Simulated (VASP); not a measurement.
Set up this calculation in VASP 6.6.1, as the native input.

```yaml
Task: single point
Functional: PBE
Dispersion: D3(BJ)
Potentials_or_basis: VASP PAW PBE potentials, release 64 (Zn, O)
Cutoff: 520 eV
k_mesh: 9 × 9 × 1
Occupations: gaussian, width 0.02 eV
Spin: no spin polarisation
Dipole_correction: yes
Further_INCAR_settings: ALGO = Normal; EDIFF = 1e-06; NBANDS = 16; NELMDL = -8
```

The structure of ZnO lies in POSCAR:

```
ZnO
1.0
    3.3610000000      0.0000000000      0.0000000000
   -1.6805000000      2.9107113821      0.0000000000
    0.0000000000      0.0000000000     28.0000000000
Zn O
1 1
Direct
    0.3333333333      0.6666666667      0.5101964286
    0.6666666667      0.3333333333      0.4898035714
```

One way to write it, as run:

INCAR

```
PREC = Accurate
ENCUT = 520
EDIFF = 1E-6
ISMEAR = 0
SIGMA = 0.02
LREAL = False
LASPH = True
NELM = 120
ALGO = Normal
ISIF = 2
LWAVE = False
LCHARG = False
LDIPOL = True
IDIPOL = 3
DIPOL = 0.5 0.5 0.500
GGA = PE
IVDW = 12
NBANDS = 16
GGA_COMPAT = False
NELMDL = -8
```

KPOINTS

```
Automatic mesh
0
Gamma
  9 9 1
```

Potentials or basis: VASP PAW PBE potentials, release 64 (Zn, O).

Launch:

```console
$ cat potpaw_PBE.64/Zn/POTCAR potpaw_PBE.64/O/POTCAR > POTCAR
$ mpirun -np 1 vasp_std > vasp.out
```

Results of the run:

| Property | Result |
| --- | --- |
| Largest force | 2.171 eV/Å |
| Band gap on the k mesh | 1.34 eV |
| Dispersion energy per atom | -0.077 eV |

Wall time 99 s on 1 thread of Intel Xeon 8481C, on a shared host, peak memory 0.41 GiB.
